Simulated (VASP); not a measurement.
In2SbN3:

```
In Sb N
1.0
     4.04507    0.00000    0.00000
    -2.02253    3.50313    0.00000
     0.00000    0.00000    7.55984
In Sb N
2 1 3
Direct
  0.66667 0.33333 0.24807
  0.66667 0.33333 0.75193
  0.00000 0.00000 0.00000
  0.00000 0.00000 0.50000
  0.33333 0.66667 0.00000
  0.33333 0.66667 0.50000
```

The cell was generated, and may not be a known phase.

- Program: VASP 6.6.1
- Task: relaxation of cell and atoms
- Functional: PBE
- Potentials or basis: VASP PAW PBE potentials, release 64 (In_d, Sb, N)
- Cutoff: 600 eV
- k mesh: 3 × 3 × 2
- Occupations: gaussian, width 0.15 eV
- Spin: no spin polarisation

At the start: pressure -3.8 GPa; volume 17.85 Å³/atom.

Problem. Where does the relaxation end?

Solution. Over 19 steps the energy falls by 466.8 meV/atom and the volume is 18.14 Å³/atom (+1.6 %); space group P-6m2 (No. 187, to 0.1 Å) before and after.

The path:
```
step  energy change (eV)  largest force (eV/Å)  pressure (GPa)  volume (Å³)
   1              0.0000                2.9378           -3.77       107.13
   2             -1.2756                2.5316           -0.82       100.57
   3             -0.1035                1.7381           40.22        80.73
   4             -2.0926                1.6432            5.22        94.32
   5             -2.1546                1.1599            9.87        91.22
   6             -2.6847                0.0773            1.87       101.87
   7             -2.6958                0.2843            0.65       104.69
   8             -2.6965                0.2577            0.81       104.29
   9             -2.7162                0.1519            0.05       105.71
  10             -2.7345                0.0151           -1.23       108.43
  11             -2.7459                0.0086           -1.07       108.53
  12             -2.7762                0.0703           -0.70       108.79
  13             -2.7647                0.4834           -0.29       109.22
  14             -2.7865                0.2275           -0.58       108.97
  15             -2.7866                0.2435           -0.56       108.99
  16             -2.7910                0.1836           -0.13       108.52
  17             -2.7936                0.0879            0.56       107.80
  18             -2.7964                0.0671            0.46       108.15
  19             -2.8006                0.0240            0.27       108.87
```

Final structure:
```
In Sb N
1.0
     3.65982    0.00000    0.00000
    -1.82991    3.16950    0.00000
     0.00000    0.00000    9.38532
In Sb N
2 1 3
Cartesian
  1.8299 1.0565 2.9550
  1.8299 1.0565 6.4303
  0.0000 0.0000 0.0000
  -1.8299 3.1695 4.6927
  0.0000 2.1130 0.0000
  0.0000 2.1130 4.6927
```

Caveat: the k points lie up to 0.66 Å⁻¹ apart in the final cell, too coarse for converged energies and pressures of a metal; a cell axis changed by over 15 % at a fixed basis, so the end point is rough.

Cost: the PBE cell relaxation behind this (6 atoms in its input) took 7.2 min (wall time) on one MPI rank of Intel Xeon 8481C. Launch command: `mpirun -np 1 vasp_std > vasp.out`. The host was shared, so the time is rough.
